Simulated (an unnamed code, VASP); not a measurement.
# One calculation of Cs2SnW3, two programs

```
Cs Sn W
1.0
     5.40092    0.00000    0.00000
    -2.70046    4.67733    0.00000
     0.00000    0.00000   12.49676
Cs Sn W
2 1 3
Cartesian
  0.0000 0.0000 9.7370
  0.0000 0.0000 2.7598
  0.0000 0.0000 6.2484
  2.7005 0.0000 6.2484
  -1.3502 2.3387 6.2484
  1.3502 2.3387 6.2484
```

Alike in both runs: functional PBE; k mesh 4 × 4 × 2; occupations gaussian, width 0.2 eV; no spin polarisation.

The unnamed code relaxed the structure, and its values are those at the end. VASP's run is a single point on that final structure, the one shown.

```csv
,VASP,unnamed code
version,VASP 6.6.1,unnamed code
potentials or method,"VASP PAW PBE potentials, release 64 (Cs_sv, Sn_d, W_sv)","scalar-relativistic, plane waves, PAW"
plane-wave cutoff (eV),520,420
valence electrons in the cell,74,74
```

```csv
,VASP,unnamed code,unnamed code less VASP
gap on the k mesh at the Fermi level (eV),none,none,-
pressure (GPa),0.0,0.0,-0.05
rms of the force components (eV/Å),0.010,0.006,-0.0033
```

A gap of «none» marks a metal or a gap that the smearing closes.

Neither program's run includes spin-orbit coupling.

Time and hardware:

- unnamed code: 66 s of wall time on 1 thread of an Arm Neoverse V2, started by `dft run input.yaml --threads 1 --pin off --max-ram 2560MiB --backend cpu --events-out ev --progress --plain --runs-dir out`.

Each time is that of a single run on a shared host, so it is rough. The unnamed code's time covers its whole relaxation, of 11 steps. The unnamed code was a development build. These times show the scale of the cost.
